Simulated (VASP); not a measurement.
Crystal: BN.

```xyz
2
Lattice="0.0000 1.8048 1.8048 1.8048 0.0000 1.8048 1.8048 1.8048 0.0000" Properties=species:S:1:pos:R:3 pbc="T T T"
B     0.0000    0.0000    0.0000
N     0.9024    0.9024    0.9024
```

Base run:

```yaml
Program: VASP 6.6.1
Functional: r2SCAN
Potentials_or_basis: VASP PAW PBE potentials, release 64 (B_h, N_h)
Cutoff: 1460 eV
k_mesh: 8 × 8 × 8
Occupations: gaussian, width 0.01 eV
Spin: no spin polarisation
```

Its results: band gap on the k mesh 5.00 eV (least direct gap 9.57 eV); pressure -0.4 GPa.

Q: The run is repeated on the same cell with these changes: k mesh from 8 × 8 × 8 to 4 × 4 × 4. What comes out?

A: Band gap on the k mesh 4.97 eV (least direct gap 9.55 eV); pressure 0.2 GPa.

Caveats: some runs use coarse meshes; the PAW data sets were made with another functional, which shifts forces and pressure a little.

A k mesh can miss the band edges.

Run times: of two timed runs behind this (r2SCAN single point; inputs of 2 atoms), the shorter took 21 s of wall time and the longer 38 s, on one MPI rank of AMD EPYC 7R13 (Zen 3). Launch command: `mpirun -np 1 vasp_std > vasp.out`. The hosts were shared with other jobs.
